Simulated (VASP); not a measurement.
# GaN in VASP: single point with PBE+D4

Aim: the single point of GaN with PBE+D4.

Program: VASP 6.6.1. These are calculated values, not measurements. Logs are shortened: lines on timing, memory, paths and dates and some standing lists are left out, and cuts for length are marked.

**1. The cell of the first run**

The cell holds a slab with vacuum, 6 atoms: a = 5.544 Å, b = 5.544 Å, c = 21.502 Å, α = 90.00°, β = 90.00°, γ = 120.00°.

**2. Single point, PBE+D4**

Contents of INCAR:

```
SYSTEM = GaN
PREC     = Accurate       ! precision mode
ENCUT    = 520            ! plane-wave cutoff, eV
EDIFF    = 1E-6           ! SCF threshold, eV
ISMEAR   = 0              ! smearing method
SIGMA    = 0.04           ! smearing width, eV
LREAL    = .FALSE.        ! projectors in reciprocal space
LASPH    = .TRUE.         ! aspherical terms in the spheres
NELM     = 120            ! most SCF steps
ALGO     = Normal         ! electronic algorithm
ISIF     = 2              ! what is computed and relaxed
LWAVE    = .FALSE.        ! write WAVECAR
LCHARG   = .TRUE.         ! write CHGCAR
LDIPOL   = .TRUE.       
IDIPOL   = 3            
DIPOL    = 0.5 0.5 0.678
GGA      = PE             ! functional
IVDW     = 13             ! dispersion correction
LELF     = .TRUE.         ! ELF
LVHAR    = .TRUE.       
LVACPOTAV= .TRUE.       
NBANDS   = 36             ! bands
GGA_COMPAT= .FALSE.      
NELMDL   = -8
```

Contents of KPOINTS:

```
Automatic mesh
0
G
  9 9 1
  0 0 0
```

Contents of POSCAR:

```
GaN
1.0
    0.0000000000      5.5441770818      0.0000000000
   -4.8013981959     -2.7720885409      0.0000000000
    0.0000000000      0.0000000000     21.5017879370
Ga N
3 3
Direct
    0.1662057632      0.4885821183      0.6744195000
    0.8223763552      0.8337942368      0.6744195000
    0.5114178817      0.1776236448      0.6744195000
    0.8333333333      0.1666666667      0.6936952174
    0.5000000000      0.5000000000      0.6929795677
    0.1666666667      0.8333333333      0.6598644073
```

Potentials or basis: VASP PAW PBE potentials, release 64 (Ga_d, N).

On the command line:

```bash
cat potpaw_PBE.64/Ga_d/POTCAR potpaw_PBE.64/N/POTCAR > POTCAR
mpirun -np 1 vasp_std > vasp.out
```

OUTCAR:

```text
SYSTEM = GaN
   PREC = Accurate
   ENCUT = 520
   EDIFF = 1E-6
   ISMEAR = 0
   LREAL = .FALSE.
   LASPH = .TRUE.
   NELM = 120
   ISIF = 2
   GGA = PE
   IVDW = 13
   NELMDL = -8

 ion  position               nearest neighbor table
   1  0.166  0.489  0.674-   4 1.86   5 1.86   6 1.94
   2  0.822  0.834  0.674-   4 1.86   5 1.86   6 1.94
   3  0.511  0.178  0.674-   4 1.86   5 1.86   6 1.94
   4  0.833  0.167  0.694-   3 1.86   1 1.86   2 1.86
   5  0.500  0.500  0.693-   1 1.86   2 1.86   3 1.86
   6  0.167  0.833  0.660-   1 1.94   3 1.94   2 1.94

  LATTYP: Found a hexagonal cell.
 ALAT       =     5.5441770818
 C/A-ratio  =     3.8782650012

  Lattice vectors:

 A1 = (   0.0000000000,   5.5441770818,   0.0000000000)
 A2 = (  -4.8013981959,  -2.7720885409,   0.0000000000)
 A3 = (   0.0000000000,   0.0000000000,  21.5017879370)

Analysis of symmetry for initial positions (statically):
=====================================================================
 Subroutine PRICEL returns:
 Original cell was already a primitive cell.

 Routine SETGRP: Setting up the symmetry group for a
 hexagonal supercell.

 Subroutine GETGRP returns: Found  3 space group operations
 (whereof  1 operations were pure point group operations)
 out of a pool of 24 trial point group operations.

The static configuration has the point symmetry C_1 .
 The point group associated with its full space group is C_3 .

Analysis of symmetry for dynamics (positions and initial velocities):
=====================================================================
 Subroutine PRICEL returns:
 Original cell was already a primitive cell.

 Routine SETGRP: Setting up the symmetry group for a
 hexagonal supercell.

 Subroutine GETGRP returns: Found  3 space group operations
 (whereof  1 operations were pure point group operations)
 out of a pool of 24 trial point group operations.

The dynamic configuration has the point symmetry C_1 .
 The point group associated with its full space group is C_3 .

 Subroutine INISYM returns: Found  3 space group operations
 (whereof  1 operations are pure point group operations),
 and found     1 'primitive' translations

----------------------------------------------------------------------------------------

                                     Primitive cell

  volume of cell :     572.3733

  direct lattice vectors                    reciprocal lattice vectors
     0.000000000  5.544177082  0.000000000    -0.104136333  0.180369419  0.000000000
    -4.801398196 -2.772088541  0.000000000    -0.208272665  0.000000000  0.000000000
     0.000000000  0.000000000 21.501787937     0.000000000  0.000000000  0.046507760

  length of vectors
     5.544177082  5.544177082 21.501787937     0.208272665  0.208272665  0.046507760

  position of ions in fractional coordinates (direct lattice)
     0.166205763  0.488582118  0.674419500
     0.822376355  0.833794237  0.674419500
     0.511417882  0.177623645  0.674419500
     0.833333333  0.166666667  0.693695217
     0.500000000  0.500000000  0.692979568
     0.166666667  0.833333333  0.659864407

  ion indices of the primitive-cell ions
   primitive index   ion index
                 1           1
                 2           2
                 3           3
                 4           4
                 5           5
                 6           6

----------------------------------------------------------------------------------------

 KPOINTS: Automatic mesh

Automatic generation of k-mesh.
 Grid dimensions read from file:
 generate k-points for:    9    9    1

 Generating k-lattice:

  Cartesian coordinates                     Fractional coordinates (reciprocal lattice)
    -0.011570704  0.020041047  0.000000000     0.111111111  0.000000000  0.000000000
    -0.023141407  0.000000000  0.000000000     0.000000000  0.111111111  0.000000000
     0.000000000  0.000000000  0.046507760     0.000000000  0.000000000  1.000000000

  Length of vectors
     0.023141407  0.023141407  0.046507760

  Shift w.r.t. Gamma in fractional coordinates (k-lattice)
     0.000000000  0.000000000  0.000000000

 Subroutine IBZKPT returns following result:
 ===========================================

 Found     15 irreducible k-points:

 Following reciprocal coordinates:
            Coordinates               Weight
  0.000000  0.000000  0.000000      1.000000
  0.111111  0.000000  0.000000      6.000000
  0.222222  0.000000  0.000000      6.000000
  0.333333  0.000000  0.000000      6.000000
  0.444444  0.000000  0.000000      6.000000
  0.111111  0.111111  0.000000      6.000000
  0.222222  0.111111  0.000000      6.000000
 -0.222222  0.333333  0.000000      6.000000
  0.333333  0.111111  0.000000      6.000000
 -0.333333  0.444444  0.000000      6.000000
  0.444444  0.111111  0.000000      6.000000
  0.222222  0.222222  0.000000      6.000000
  0.333333  0.222222  0.000000      6.000000
 -0.333333 -0.444444  0.000000      6.000000
  0.333333  0.333333  0.000000      2.000000
   k-points           NKPTS =     15   k-points in BZ     NKDIM =     15   number of bands    NBANDS=     36
   number of dos      NEDOS =    301   number of ions     NIONS =      6
   total plane-waves  NPLWV = 282240
   dimension x,y,z NGX =    42 NGY =   42 NGZ =  160
   dimension x,y,z NGXF=    84 NGYF=   84 NGZF=  320
   ions per type =               3   3
   NGX,Y,Z   is equivalent  to a cutoff of  12.59, 12.59, 12.37 a.u.
   NGXF,Y,Z  is equivalent  to a cutoff of  25.19, 25.19, 24.74 a.u.
 SYSTEM =  GaN
   PREC   = accura    normal or accurate (medium, high low for compatibility)
   ISTART =      0    job   : 0-new  1-cont  2-samecut
   ICHARG =      2    charge: 1-file 2-atom 10-const
   ISPIN  =      1    spin polarized calculation?
   LNONCOLLINEAR =      F non collinear calculations
   LSORBIT =      F    spin-orbit coupling
   LASPH  =      T    aspherical Exc in radial PAW
   ENCUT  =  520.0 eV  38.22 Ry    6.18 a.u.  10.31 10.31 39.98*2*pi/ulx,y,z
   NELM   =    120;   NELMIN=  2; NELMDL= -8     # of ELM steps
   EDIFF  = 0.1E-05   stopping-criterion for ELM
   LREAL  =      F    real-space projection
   EDIFFG = 0.1E-04   stopping-criterion for IOM
   NSW    =      0    number of steps for IOM
   IBRION =     -1    ionic relax: 0-MD 1-quasi-New 2-CG
   NFREE  =      0    steps in history (QN), initial steepest desc. (CG)
   ISIF   =      2    stress and relaxation
   ISYM   =      2    0-nonsym 1-usesym 2-fastsym
   POTIM  = 0.5000    time-step for ionic-motion
   TEBEG  =    0.0;   TEEND  =   0.0 temperature during run
   PSTRESS=    0.0 pullay stress
   NELECT =      54.0000    total number of electrons
   NUPDOWN=      -1.0000    fix difference up-down
   EMIN   =  10.00;   EMAX   =-10.00  energy-range for DOS
   EFERMI =   0.00;   METHOD = LEGACY
   ISMEAR =     0;   SIGMA  =   0.04  broadening in eV -4-tet -1-fermi 0-gaus
   EFERMI_NEDOS =   21; number of points for ismear=-14 and -15
   IALGO  =     38    algorithm
   IMIX   =      4    mixing-type and parameters
     AMIX     =   0.40;   BMIX     =  1.00
     AMIX_MAG =   1.60;   BMIX_MAG =  1.00
  volume/ion in A,a.u.               =      95.40       643.76
  Fermi-wavevector in a.u.,A,eV,Ry     =   0.745269  1.408354  7.557024  0.555426
  Thomas-Fermi vector in A             =   1.840816
   LORBIT       =      0    0 simple, 1 ext, 2 COOP (PROOUT), +10 PAW based schemes
   GGA     = PE    functional components
   LHFCALC =     F    Hartree Fock is set to
   AEXX    =    0.0000 exact exchange contribution
   IVDW    =    13    specifies the selected vdW correction
   LEPSILON=     F    determine dielectric tensor
   LRPA    =     F    only Hartree local field effects (RPA)
 non-spin polarized calculation
 Gauss-broadening in eV      SIGMA  =   0.04
  energy-cutoff  :      520.00
  volume of cell :      572.37
 maximum number of plane-waves:     15448
 NGX is ok and might be reduce to    42
   NGX = 21   NGY = 21   NGZ = 79

 dipolmoment           0.000000      0.000000     -0.000000 electrons x Angstroem

 number of electron      54.0000018 magnetization

 dipolmoment           0.000000      0.000000      0.125960 electrons x Angstroem

 Free energy of the ion-electron system (eV)
  ---------------------------------------------------
  ext. energy  EPLUGINS =         0.00000000
  ---------------------------------------------------
  free energy    TOTEN  =       -33.86611623 eV

  energy without entropy =      -33.86611623  energy(sigma->0) =      -33.86611623

 E-fermi :  -4.0500     XC(G=0):  -2.0820

 val. band max:       -4.2834938947   @ k =   0.1111   0.0000   0.0000
 cond. band min:      -2.2571231012   @ k =   0.0000   0.0000   0.0000
 fundamental gap:      2.0263707935
 Fermi energy:        -4.0499802958

 k-point     1 :       0.0000    0.0000    0.0000
  band No.  band energies     occupation
      1     -19.4647      2.00000
      2     -18.9066      2.00000
      3     -18.4624      2.00000
      4     -17.6675      2.00000
      5     -17.6675      2.00000
      6     -17.6233      2.00000
[... 28 lines left out ...]
     35       2.8956      0.00000
     36       3.0859      0.00000

 k-point     2 :       0.1111    0.0000    0.0000
  band No.  band energies     occupation
      1     -19.4396      2.00000
      2     -18.9174      2.00000
      3     -18.4680      2.00000
      4     -17.6673      2.00000
      5     -17.6625      2.00000
      6     -17.6256      2.00000
[... 28 lines left out ...]
     35       2.8961      0.00000
     36       2.9510      0.00000
[... 466 lines left out ...]
     35       2.9031      0.00000
     36       3.0051      0.00000

 k-point    15 :       0.3333    0.3333    0.0000
  band No.  band energies     occupation
      1     -19.1177      2.00000
      2     -19.1029      2.00000
      3     -18.5124      2.00000
      4     -17.6512      2.00000
      5     -17.6362      2.00000
      6     -17.6361      2.00000
[... 28 lines left out ...]
     35       2.9188      0.00000
     36       2.9215      0.00000

------------------------ aborting loop because EDIFF is reached ----------------------------------------

  DFT-D4 for vdW energy calculation

  Edisp (eV):   -0.93646

  FORCE on cell =-STRESS in cart. coord.  units (eV):
  Direction    XX          YY          ZZ          XY          YZ          ZX
  --------------------------------------------------------------------------------------
  -------------------------------------------------------------------------------------
  Total      -3.54789    -3.54789    -0.88527     0.00000     0.00000     0.00000
  in kB      -9.93119    -9.93119    -2.47805     0.00000     0.00000     0.00000
  external pressure =       -7.45 kB  Pullay stress =        0.00 kB

 VOLUME and BASIS-vectors are now :
 -----------------------------------------------------------------------------
  energy-cutoff  :      520.00
  volume of cell :      572.37
      direct lattice vectors                 reciprocal lattice vectors
     0.000000000  5.544177082  0.000000000    -0.104136333  0.180369419  0.000000000
    -4.801398196 -2.772088541  0.000000000    -0.208272665  0.000000000  0.000000000
     0.000000000  0.000000000 21.501787937     0.000000000  0.000000000  0.046507760

 POSITION                                       TOTAL-FORCE (eV/Angst)
 -----------------------------------------------------------------------------------
     -2.34588     -0.43292     14.50123        -1.170574     -0.639687      0.486357
     -4.00338      2.24805     14.50123         0.031302      1.333590      0.486357
     -0.85284      2.34300     14.50123         1.139272     -0.693903      0.486357
     -0.80023      4.15813     14.91569        -0.000000     -0.000000     -0.912958
     -2.40070      1.38604     14.90030         0.000000     -0.000000     -0.899204
     -4.00117     -1.38604     14.18826        -0.000000      0.000000      0.353093
 -----------------------------------------------------------------------------------
    total drift:                               -0.000016      0.000010      0.000550

  FREE ENERGIE OF THE ION-ELECTRON SYSTEM (eV)
  ---------------------------------------------------
  free  energy   TOTEN  =       -34.8025734525 eV

  energy  without entropy=      -34.8025734525  energy(sigma->0) =      -34.80257345

 vacuum level on the upper side and lower side of the slab         1.703         0.847
```

Run time: 14 min. Hardware: 1 thread of Oxide Virtual Turin-like, shared host; peak memory 0.67 GiB.

Results:

- Free energy: -34.8026 eV
- Largest force: 1.420 eV/Å
- Band gap on the k mesh: 2.03 eV (least direct gap 2.18 eV)
- Dispersion energy per atom: -0.156 eV

Forces on the atoms (eV/Å):
```
Ga  -1.171 -0.640  0.486
Ga   0.031  1.334  0.486
Ga   1.139 -0.694  0.486
N    0.000  0.000 -0.913
N    0.000  0.000 -0.899
N    0.000  0.000  0.353
```
